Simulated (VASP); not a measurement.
# BP (F-43m) in VASP: notebook

BP is run at these levels: PBE; tasks: vibrations by perturbation theory.

All numbers are computed with VASP 6.6.1; they aren't measurements. Logs are shortened: lines on timing, memory, paths and dates and some standing lists are left out, and cuts for length are marked.

## 1. The cell of the first run

Symmetry: F-43m, No. 216, cubic system. The conventional cell has a = 4.279 Å, b = 4.279 Å, c = 4.279 Å, α = 90.00°, β = 90.00°, γ = 90.00°. Within 2.5 Å of B (site symmetry -43m) lie 4 P at 1.85 Å. Within 2.5 Å of P (site symmetry -43m) lie 4 B at 1.85 Å.

## 2. Vibrations by perturbation theory, PBE

Contents of INCAR:

```
SYSTEM = BP
  ALGO = Normal
  EDIFF = 1E-8
  ENCUT = 500
  GGA = PE
  GGA_COMPAT = .False.
  IBRION = 8
  ISIF = 2
  ISMEAR = 0
  LASPH = .True.
  LCHARG = .False.
  LEPSILON = .True.
  LREAL = .False.
  LWAVE = .False.
  NELM = 120
  NSW = 1
  PREC = Accurate
  SIGMA = 0.01
```

Contents of KPOINTS:

```
k-points
0
Gamma
  10 10 10
  0 0 0
```

Contents of POSCAR:

```
BP
1.0
    0.0000000000      2.1394742201      2.1394742201
    2.1394742201      0.0000000000      2.1394742201
    2.1394742201      2.1394742201      0.0000000000
B P
1 1
Direct
    0.0000000000      0.0000000000      0.0000000000
    0.2500000000      0.2500000000      0.2500000000
```

Potentials or basis: VASP PAW PBE potentials, release 64 (B, P).

On the command line:

```console
> cat potpaw_PBE.64/B/POTCAR potpaw_PBE.64/P/POTCAR > POTCAR
> mpirun -np 1 vasp_std > vasp.out
```

OUTCAR:

```text
SYSTEM = BP
   EDIFF = 1E-8
   ENCUT = 500
   GGA = PE
   IBRION = 8
   ISIF = 2
   ISMEAR = 0
   LASPH = .True.
   LEPSILON = .True.
   LREAL = .False.
   NELM = 120
   NSW = 1
   PREC = Accurate

 ion  position               nearest neighbor table
   1  0.000  0.000  0.000-   2 1.85   2 1.85   2 1.85   2 1.85
   2  0.250  0.250  0.250-   1 1.85   1 1.85   1 1.85   1 1.85

  LATTYP: Found a face centered cubic cell.
 ALAT       =     4.2789484402

  Lattice vectors:

 A1 = (   0.0000000000,   2.1394742201,   2.1394742201)
 A2 = (   2.1394742201,   0.0000000000,   2.1394742201)
 A3 = (   2.1394742201,   2.1394742201,   0.0000000000)

Analysis of symmetry for initial positions (statically):
=====================================================================
 Subroutine PRICEL returns:
 Original cell was already a primitive cell.

 Routine SETGRP: Setting up the symmetry group for a
 face centered cubic supercell.

 Subroutine GETGRP returns: Found 24 space group operations
 (whereof 24 operations were pure point group operations)
 out of a pool of 48 trial point group operations.

The static configuration has the point symmetry T_d .

Analysis of symmetry for dynamics (positions and initial velocities):
=====================================================================
 Subroutine PRICEL returns:
 Original cell was already a primitive cell.

 Routine SETGRP: Setting up the symmetry group for a
 face centered cubic supercell.

 Subroutine GETGRP returns: Found 24 space group operations
 (whereof 24 operations were pure point group operations)
 out of a pool of 48 trial point group operations.

The dynamic configuration has the point symmetry T_d .

 Subroutine INISYM returns: Found 24 space group operations
 (whereof 24 operations are pure point group operations),
 and found     1 'primitive' translations

[... 497 lines left out ...]
     0.00000-15.72183 -0.00069

 MACROSCOPIC STATIC DIELECTRIC TENSOR (including local field effects in DFT)
 ------------------------------------------------------
           9.299355     0.000000    -0.000000
           0.000000     9.299355     0.000000
          -0.000000     0.000000     9.299355
 ------------------------------------------------------

 PIEZOELECTRIC TENSOR (including local field effects)  for field in x, y, z        (e  Angst)
          XX          YY          ZZ          XY          YZ          ZX
  --------------------------------------------------------------------------------
  x    -0.00000     0.00000     0.00000     0.00000     0.51643     0.00000
  y    -0.00000     0.00000     0.00000     0.00000     0.00000     0.51643
  z    -0.00000     0.00000     0.00000     0.51643     0.00000     0.00000

 PIEZOELECTRIC TENSOR (including local field effects)  for field in x, y, z        (C/m^2)
          XX          YY          ZZ          XY          YZ          ZX
  --------------------------------------------------------------------------------
  x    -0.00000     0.00000     0.00000     0.00000     0.42244     0.00000
  y    -0.00000     0.00000     0.00000     0.00000     0.00000     0.42244
  z    -0.00000     0.00000     0.00000     0.42244     0.00000     0.00000

 BORN EFFECTIVE CHARGES (including local field effects) (in |e|, cummulative output)
 ---------------------------------------------------------------------------------
 ion    1
    1    -1.08434     0.00000     0.00000
    2     0.00000    -1.08434     0.00000
    3    -0.00000     0.00000    -1.08434
 ion    2
    1     1.08434    -0.00000    -0.00000
    2     0.00000     1.08434    -0.00000
    3     0.00000    -0.00000     1.08434

 INTERNAL STRAIN TENSOR FOR ION    2 for displacements in x,y,z  (eV/Angst):
          X           Y           Z          XY          YZ          ZX
  --------------------------------------------------------------------------------
  x     0.00000    -0.00000    -0.00000     0.00000   -15.72183     0.00000
  y     0.00000     0.00000     0.00000     0.00000     0.00000   -15.72183
  z    -0.00000    -0.00000     0.00000   -15.72183     0.00000     0.00000

 SECOND DERIVATIVES (NOT SYMMETRIZED)
 ------------------------------------
               1X          1Y          1Z          2X          2Y          2Z
  1X   -26.925141    0.000000    0.000000   26.925141    0.000000    0.000000
  1Y     0.000000  -26.925141    0.000000    0.000000   26.925141    0.000000
  1Z     0.000000    0.000000  -26.925141    0.000000    0.000000   26.925141
  2X    26.931222    0.000000    0.000000  -26.931222    0.000000    0.000000
  2Y     0.000000   26.931222    0.000000    0.000000  -26.931222    0.000000
  2Z     0.000000    0.000000   26.931222    0.000000    0.000000  -26.931222

 Eigenvectors and eigenvalues of the dynamical matrix
 ----------------------------------------------------

   1 f  =   28.656361 THz   180.053224 2PiTHz  955.873300 cm-1   118.513131 meV
             X         Y         Z           dx          dy          dz
      0.000000  0.000000  0.000000    -0.536841    0.538812    0.403375
      1.069737  1.069737  1.069737     0.317197   -0.318361   -0.238337
[... 21 lines left out ...]
   6 f/i=    0.001417 THz     0.008903 2PiTHz    0.047266 cm-1     0.005860 meV
             X         Y         Z           dx          dy          dz
      0.000000  0.000000  0.000000    -0.374871    0.306605    0.155684
      1.069737  1.069737  1.069737    -0.634452    0.518915    0.263489

--------------------------------------------------------------------------------------------------------

 MACROSCOPIC STATIC DIELECTRIC TENSOR IONIC CONTRIBUTION
 ------------------------------------------------------
           0.403402    -0.000000    -0.000000
          -0.000000     0.403402     0.000000
          -0.000000    -0.000000     0.403402
 ------------------------------------------------------

 ELASTIC MODULI CONTR FROM IONIC RELAXATION (kBar)
 Direction    XX          YY          ZZ          XY          YZ          ZX
 --------------------------------------------------------------------------------
 XX          -0.0000      0.0000      0.0000     -0.0000      0.0000     -0.0000
 YY           0.0000     -0.0000     -0.0000     -0.0000     -0.0000      0.0000
 ZZ           0.0000     -0.0000     -0.0000      0.0000     -0.0000     -0.0000
 XY          -0.0000     -0.0000      0.0000   -776.1114      0.0000     -0.0000
 YZ           0.0000     -0.0000     -0.0000      0.0000   -776.1114      0.0000
 ZX          -0.0000      0.0000     -0.0000      0.0000      0.0000   -776.1114
 --------------------------------------------------------------------------------

 PIEZOELECTRIC TENSOR IONIC CONTR  for field in x, y, z        (C/m^2)
          XX          YY          ZZ          XY          YZ          ZX
  --------------------------------------------------------------------------------
  x     0.00000    -0.00000    -0.00000     0.00000    -0.52651     0.00000
  y    -0.00000     0.00000    -0.00000     0.00000     0.00000    -0.52651
  z    -0.00000    -0.00000     0.00000    -0.52651     0.00000    -0.00000
```

stdout:

```text
POSCAR found type information on POSCAR B P
 POSCAR found :  2 types and       2 ions
 scaLAPACK will be used
 LDA part: xc-table for (Slater+PW92), standard interpolation
 POSCAR, INCAR and KPOINTS ok, starting setup
 FFT: planning ... GRIDC
 FFT: planning ... GRID_SOFT
 FFT: planning ... GRID
 WAVECAR not read
 entering main loop
[... 23 lines left out ...]
  Direction:   3
 dielectric tensor                  component  3 :     1.616     2.133     9.299
 Linear response DOF=           2
 Linear response progress:
 first order change of Fermi-energy   0.12007E-03
 force on displaced ion       1 direction 1 : -26.925   0.000   0.000
 Born effective charge ion    1 direction 1 :  -1.093   0.000   0.000
 Linear response progress:
 first order change of Fermi-energy   0.10773E-03
 force on displaced ion       2 direction 1 : -26.931  -0.000  -0.000
 Born effective charge ion    2 direction 1 :   1.073   0.000   0.000
 Born effective charges drift removed
 Linear response finished
```

Wall time 3 min (1 thread of Intel Xeon 8481C, shared host); peak memory 0.19 GiB.

Results:

```
Electronic dielectric tensor (diagonal)                 : 9.30
Born charges (mean of the diagonal)                     : B -1.08; P +1.08 e
Highest phonon frequency at Γ, LO-TO splitting left out : 956 cm⁻¹
```

Phonon frequencies in cm⁻¹ (negative: imaginary):
| q point | frequencies |
| --- | --- |
| (0.000, 0.000, 0.000) | 0 0 0 956 956 956 |

Electronic dielectric tensor:
```
9.30 0.00 0.00
0.00 9.30 0.00
0.00 0.00 9.30
```

Born effective charge tensors (e):
atom 1, B
```
-1.08  0.00  0.00
 0.00 -1.08  0.00
 0.00  0.00 -1.08
```
atom 2, P
```
1.08 0.00 0.00
0.00 1.08 0.00
0.00 0.00 1.08
```

Caveat: the cell stands under pressure or tension, which shifts response properties.

## 3. Vibrations by perturbation theory, PBE

This run uses another cell than the first one, of 11.66 Å³/atom.

Contents of INCAR:

```
SYSTEM = BP
PREC = Accurate ; ENCUT = 500
EDIFF = 1E-8 ; ISMEAR = 0
SIGMA = 0.01 ; LREAL = .False.
LASPH = .True. ; NELM = 120
ALGO = Normal ; ISIF = 2
LWAVE = .False. ; LCHARG = .False.
GGA = PE ; IBRION = 8
NSW = 1 ; LEPSILON = .True.
GGA_COMPAT = .False.
```

Contents of KPOINTS:

```
Automatic mesh
0
Gamma
  10 10 10
  0 0 0
```

Contents of POSCAR:

```
BP
1.0
    0.0000000000      2.2675000000      2.2675000000
    2.2675000000      0.0000000000      2.2675000000
    2.2675000000      2.2675000000      0.0000000000
B P
1 1
Direct
    0.0000000000      0.0000000000      0.0000000000
    0.2500000000      0.2500000000      0.2500000000
```

Potentials or basis: VASP PAW PBE potentials, release 64 (B, P).

On the command line:

```console
> cat potpaw_PBE.64/B/POTCAR potpaw_PBE.64/P/POTCAR > POTCAR
> mpirun -np 1 vasp_std > vasp.out
```

OUTCAR:

```text
SYSTEM = BP
   PREC = Accurate
   ENCUT = 500
   EDIFF = 1E-8
   ISMEAR = 0
   LREAL = .False.
   LASPH = .True.
   NELM = 120
   ISIF = 2
   GGA = PE
   IBRION = 8
   NSW = 1
   LEPSILON = .True.

 ion  position               nearest neighbor table
   1  0.000  0.000  0.000-   2 1.96   2 1.96   2 1.96   2 1.96
   2  0.250  0.250  0.250-   1 1.96   1 1.96   1 1.96   1 1.96

  LATTYP: Found a face centered cubic cell.
 ALAT       =     4.5350000000

  Lattice vectors:

 A1 = (   0.0000000000,   2.2675000000,   2.2675000000)
 A2 = (   2.2675000000,   0.0000000000,   2.2675000000)
 A3 = (   2.2675000000,   2.2675000000,   0.0000000000)

Analysis of symmetry for initial positions (statically):
=====================================================================
 Subroutine PRICEL returns:
 Original cell was already a primitive cell.

 Routine SETGRP: Setting up the symmetry group for a
 face centered cubic supercell.

 Subroutine GETGRP returns: Found 24 space group operations
 (whereof 24 operations were pure point group operations)
 out of a pool of 48 trial point group operations.

The static configuration has the point symmetry T_d .

Analysis of symmetry for dynamics (positions and initial velocities):
=====================================================================
 Subroutine PRICEL returns:
 Original cell was already a primitive cell.

 Routine SETGRP: Setting up the symmetry group for a
 face centered cubic supercell.
[... 522 lines left out ...]

 PIEZOELECTRIC TENSOR (including local field effects)  for field in x, y, z        (C/m^2)
          XX          YY          ZZ          XY          YZ          ZX
  --------------------------------------------------------------------------------
  x     0.00000    -0.00000    -0.00000     0.00000     0.11476     0.00000
  y     0.00000     0.00000    -0.00000     0.00000     0.00000     0.11476
  z     0.00000    -0.00000     0.00000     0.11476     0.00000     0.00000

 BORN EFFECTIVE CHARGES (including local field effects) (in |e|, cummulative output)
 ---------------------------------------------------------------------------------
 ion    1
    1    -0.50299     0.00000     0.00000
    2     0.00000    -0.50299     0.00000
    3     0.00000     0.00000    -0.50299
 ion    2
    1     0.50299     0.00000     0.00000
    2     0.00000     0.50299     0.00000
    3     0.00000     0.00000     0.50299

 INTERNAL STRAIN TENSOR FOR ION    2 for displacements in x,y,z  (eV/Angst):
          X           Y           Z          XY          YZ          ZX
  --------------------------------------------------------------------------------
  x     0.00000    -0.00000    -0.00000     0.00000    -6.86422     0.00000
  y    -0.00000    -0.00000    -0.00000     0.00000     0.00000    -6.86422
  z    -0.00000    -0.00000     0.00000    -6.86422     0.00000     0.00000

 SECOND DERIVATIVES (NOT SYMMETRIZED)
 ------------------------------------
               1X          1Y          1Z          2X          2Y          2Z
  1X   -19.121271    0.000000    0.000000   19.121271    0.000000    0.000000
  1Y     0.000000  -19.121271    0.000000    0.000000   19.121271    0.000000
  1Z     0.000000    0.000000  -19.121271    0.000000    0.000000   19.121271
  2X    19.127578    0.000000    0.000000  -19.127578    0.000000    0.000000
  2Y     0.000000   19.127578    0.000000    0.000000  -19.127578    0.000000
  2Z     0.000000    0.000000   19.127578    0.000000    0.000000  -19.127578

 Eigenvectors and eigenvalues of the dynamical matrix
 ----------------------------------------------------

   1 f  =   24.149395 THz   151.735127 2PiTHz  805.537123 cm-1    99.873830 meV
             X         Y         Z           dx          dy          dz
      0.000000  0.000000  0.000000     0.860934    0.000000    0.000000
      1.133750  1.133750  1.133750    -0.508716    0.000000    0.000000
[... 21 lines left out ...]
   6 f/i=    0.001744 THz     0.010958 2PiTHz    0.058172 cm-1     0.007212 meV
             X         Y         Z           dx          dy          dz
      0.000000  0.000000  0.000000     0.359717    0.000000    0.359717
      1.133750  1.133750  1.133750     0.608772   -0.000000    0.608772

--------------------------------------------------------------------------------------------------------

 MACROSCOPIC STATIC DIELECTRIC TENSOR IONIC CONTRIBUTION
 ------------------------------------------------------
           0.102664     0.000000    -0.000000
           0.000000     0.102664    -0.000000
          -0.000000    -0.000000     0.102664
 ------------------------------------------------------

 ELASTIC MODULI CONTR FROM IONIC RELAXATION (kBar)
 Direction    XX          YY          ZZ          XY          YZ          ZX
 --------------------------------------------------------------------------------
 XX          -0.0000      0.0000      0.0000     -0.0000      0.0000     -0.0000
 YY           0.0000     -0.0000      0.0000     -0.0000     -0.0000     -0.0000
 ZZ           0.0000      0.0000     -0.0000      0.0000     -0.0000     -0.0000
 XY          -0.0000     -0.0000      0.0000   -179.7417      0.0000      0.0000
 YZ           0.0000     -0.0000     -0.0000      0.0000   -179.7417     -0.0000
 ZX          -0.0000     -0.0000     -0.0000      0.0000     -0.0000   -179.7417
 --------------------------------------------------------------------------------

 PIEZOELECTRIC TENSOR IONIC CONTR  for field in x, y, z        (C/m^2)
          XX          YY          ZZ          XY          YZ          ZX
  --------------------------------------------------------------------------------
  x     0.00000    -0.00000    -0.00000     0.00000    -0.12782    -0.00000
  y    -0.00000    -0.00000    -0.00000     0.00000    -0.00000    -0.12782
  z    -0.00000    -0.00000     0.00000    -0.12782     0.00000     0.00000
```

OSZICAR:

```text
N       E                     dE             d eps       ncg     rms          rms(c)
DAV:   1     0.918748381318E+01    0.91875E+01   -0.40244E+03   752   0.873E+02
DAV:   2    -0.133825992100E+02   -0.22570E+02   -0.21478E+02  1168   0.109E+02
DAV:   3    -0.136411033519E+02   -0.25850E+00   -0.25850E+00   904   0.154E+01
DAV:   4    -0.136415837264E+02   -0.48037E-03   -0.48037E-03  1192   0.689E-01
[... 155 lines left out ...]
RMM:   7    -0.409892941582E-01    0.12203E-05   -0.45460E-07  4509   0.101E-03    0.127E-04
RMM:   8    -0.409879485782E-01    0.13456E-05   -0.35686E-07  4647   0.201E-04    0.517E-05
RMM:   9    -0.409878223812E-01    0.12620E-06   -0.57735E-08  4762   0.631E-05    0.113E-05
RMM:  10    -0.409878674398E-01   -0.45059E-07    0.36555E-08  4781   0.178E-05    0.152E-05
RMM:  11    -0.409878714576E-01   -0.40178E-08    0.47433E-09  4363   0.548E-06    0.592E-07
 Linear response finished
```

stdout:

```text
POSCAR found type information on POSCAR B P
 POSCAR found :  2 types and       2 ions
 scaLAPACK will be used
 LDA part: xc-table for (Slater+PW92), standard interpolation
 POSCAR, INCAR and KPOINTS ok, starting setup
 FFT: planning ... GRIDC
 FFT: planning ... GRID_SOFT
 FFT: planning ... GRID
 WAVECAR not read
 entering main loop
[... 23 lines left out ...]
  Direction:   3
 dielectric tensor                  component  3 :     1.608     2.060     9.270
 Linear response DOF=           2
 Linear response progress:
 first order change of Fermi-energy  -0.96541E+01
 force on displaced ion       1 direction 1 : -19.121   0.000   0.000
 Born effective charge ion    1 direction 1 :  -0.510   0.000   0.000
 Linear response progress:
 first order change of Fermi-energy   0.96543E+01
 force on displaced ion       2 direction 1 : -19.128   0.000   0.000
 Born effective charge ion    2 direction 1 :   0.493   0.000   0.000
 Born effective charges drift removed
 Linear response finished
```

Run time: 2.4 min. Hardware: 1 thread of Intel Xeon 8481C, shared host; peak memory 0.2 GiB.

Results:

```
Electronic dielectric tensor (diagonal)                 : 9.27
Born charges (mean of the diagonal)                     : B -0.50; P +0.50 e
Highest phonon frequency at Γ, LO-TO splitting left out : 806 cm⁻¹
```

Phonon frequencies in cm⁻¹ (negative: imaginary):
```csv
q point,frequencies
"(0.000, 0.000, 0.000)",0 0 0 806 806 806
```

Electronic dielectric tensor:
```
9.27 0.00 0.00
0.00 9.27 0.00
0.00 0.00 9.27
```

Born effective charge tensors (e):
atom 1, B
```
-0.50  0.00  0.00
 0.00 -0.50  0.00
 0.00  0.00 -0.50
```
atom 2, P
```
0.50 0.00 0.00
0.00 0.50 0.00
0.00 0.00 0.50
```

Caveat: the cell stands under pressure or tension, which shifts response properties.
